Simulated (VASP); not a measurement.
Here is a VASP 6.6.1 calculation.

File INCAR:

```
PREC = Accurate
ENCUT = 600
EDIFF = 1E-6
ISMEAR = 0
SIGMA = 0.1
LREAL = F
LASPH = T
NELM = 120
ALGO = Normal
ISIF = 2
LWAVE = F
LCHARG = F
GGA = PE
NBANDS = 35
GGA_COMPAT = F
```

File KPOINTS:

```
Automatic mesh
0
Gamma
  6 6 6
```

POSCAR

```
Al2O3
1.0
    2.4025135000      1.3870918800      4.3720846200
   -2.4025135000      1.3870918800      4.3720846200
    0.0000000000     -2.7741837500      4.3720846200
Al O
4 6
Direct
    0.1479039900      0.1479039900      0.1479039900
    0.3520959900      0.3520959900      0.3520959900
    0.6479039800      0.6479039800      0.6479039800
    0.8520960200      0.8520960200      0.8520960200
    0.9438545100      0.5561454900      0.2500000000
    0.4438545100      0.7500000000      0.0561455000
    0.5561454900      0.2500000000      0.9438545100
    0.2500000000      0.9438545100      0.5561454900
    0.7500000000      0.0561455000      0.4438545100
    0.0561455000      0.4438545100      0.7500000000
```

Potentials or basis: VASP PAW PBE potentials, release 64 (Al, O).

Command:

```bash
$ cat potpaw_PBE.64/Al/POTCAR potpaw_PBE.64/O/POTCAR > POTCAR
$ mpirun -np 1 vasp_std > vasp.out
```

Question: What does it give for the largest force?

Answer: 0.012 eV/Å.

Question: Predict the band gap on the k mesh.

Answer: 5.88 eV.

Question: Predict the pressure.

Answer: 0.0 GPa.

Forces in eV/Å, atoms in the order of the input:
```
Al   0.000  0.000 -0.012
Al   0.000  0.000  0.012
Al   0.000  0.000 -0.012
Al   0.000  0.000  0.012
O   -0.005  0.000  0.000
O   -0.002 -0.004  0.000
O    0.002  0.004  0.000
O    0.002 -0.004  0.000
O   -0.002  0.004  0.000
O    0.005  0.000  0.000
```

Timing: the PBE single point behind this (10 atoms in its input) took 2.6 min of wall time on one MPI rank of Intel Xeon 8481C. The host was shared with other jobs.
